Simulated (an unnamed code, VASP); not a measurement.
# One calculation of RbBr, two programs

```
Rb Br
1.0
     4.12608    0.00000    0.00000
     0.00000    4.12608    0.00000
     0.00000    0.00000    4.12608
Rb Br
1 1
Cartesian
  0.0000 0.0000 0.0000
  2.0630 2.0630 2.0630
```

Alike in both runs: task relaxation of cell and atoms; functional RPBE; k mesh 7 × 7 × 7; occupations fermi-dirac, width 0.05 eV; no spin polarisation.

|  | VASP | unnamed code |
| --- | --- | --- |
| version | VASP 6.6.1 | unnamed code |
| potentials or method | VASP PAW PBE potentials, release 64 (Rb_sv, Br) | unnamed-code PAW |
| plane-wave cutoff (eV) | 600 | 420 |
| valence electrons in the cell | 16 | 16 |

|  | VASP | unnamed code | unnamed code less VASP |
| --- | --- | --- | --- |
| gap on the k mesh at the Fermi level, each at its own relaxed structure (eV) | 3.92 | 3.93 | +0.011 |
| relaxed volume (Å³/atom) | 41.36 | 41.23 | -0.128 |
| relaxed cell length with the largest relative difference (Å) | 4.357 | 4.353 | -0.0045 |

VASP's potentials were made for PBE, not for RPBE.

Noted on VASP's run: the volume moved by over 15 %. Noted on the unnamed code's run: the volume moved by over 15 %; odd divisions of the mesh miss points on the zone boundary, where band edges often lie, so the gap on the mesh can be too wide; the plane-wave basis is chosen anew once the cell has moved, so the energies of steps on either side of that aren't comparable.

How long it took:

- unnamed code: 3.4 s of wall time on 2 threads of an Arm Neoverse V2, started by `dft run input.yaml --threads 2 --pin off --max-ram 5632MiB --backend cpu --events-out ev --progress --plain --runs-dir out`.

Each time is that of a single run on a host shared with other jobs, which can slow it. The unnamed code's time covers its whole relaxation, of 5 steps. The unnamed code was a development build. These times show the scale of the cost.
